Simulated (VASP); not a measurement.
Here is a VASP 6.6.1 calculation.

Contents of INCAR:

```
PREC = Accurate
ENCUT = 520
EDIFF = 1E-6
ISMEAR = 0
SIGMA = 0.2
LREAL = F
LASPH = T
NELM = 60
ALGO = Normal
ISIF = 2
LWAVE = F
LCHARG = F
GGA = PE
NBANDS = 51
```

File KPOINTS:

```
Automatic mesh
0
Gamma
  3 3 3
```

File POSCAR:

```
Sc7As
1.0
    6.3889457244      0.0000000000      0.0000000000
    0.0000000000      6.3889457244      0.0000000000
    0.0000000000      0.0000000000      4.4182819418
Sc As
7 1
Direct
    0.7530973435      0.7530973435      0.6234393281
    0.2469026565      0.2469026565      0.6234393281
    0.2469026565      0.7530973435      0.6234393281
    0.7530973435      0.2469026565      0.6234393281
    0.5000000000      0.0000000000      1.1255133071
    0.0000000000      0.5000000000      1.1255133071
    0.5000000000      0.5000000000      0.1228538917
    0.0000000000      0.0000000000      0.1288335718
```

Potentials or basis: VASP PAW PBE potentials, release 64 (Sc_sv, As).

Run with:

```bash
$ cat potpaw_PBE.64/Sc_sv/POTCAR potpaw_PBE.64/As/POTCAR > POTCAR
$ mpirun -np 1 vasp_std > vasp.out
```

Problem. Estimate the largest force.

Solution. 0.050 eV/Å.

Problem. What does it give for the pressure?

Solution. 0.3 GPa.

Forces on the atoms (eV/Å):
```
Sc   0.005  0.005  0.023
Sc  -0.005 -0.005  0.023
Sc  -0.005  0.005  0.023
Sc   0.005 -0.005  0.023
Sc   0.000  0.000 -0.039
Sc   0.000  0.000 -0.039
Sc   0.000  0.000  0.034
As   0.000  0.000 -0.050
```

Caveat: the k points lie up to 0.47 Å⁻¹ apart.

The PBE single point behind this (8 atoms in its input) took 36 s of wall time on one MPI rank of Intel Xeon 6975P-C (Granite Rapids). The host was shared, so the time is rough.
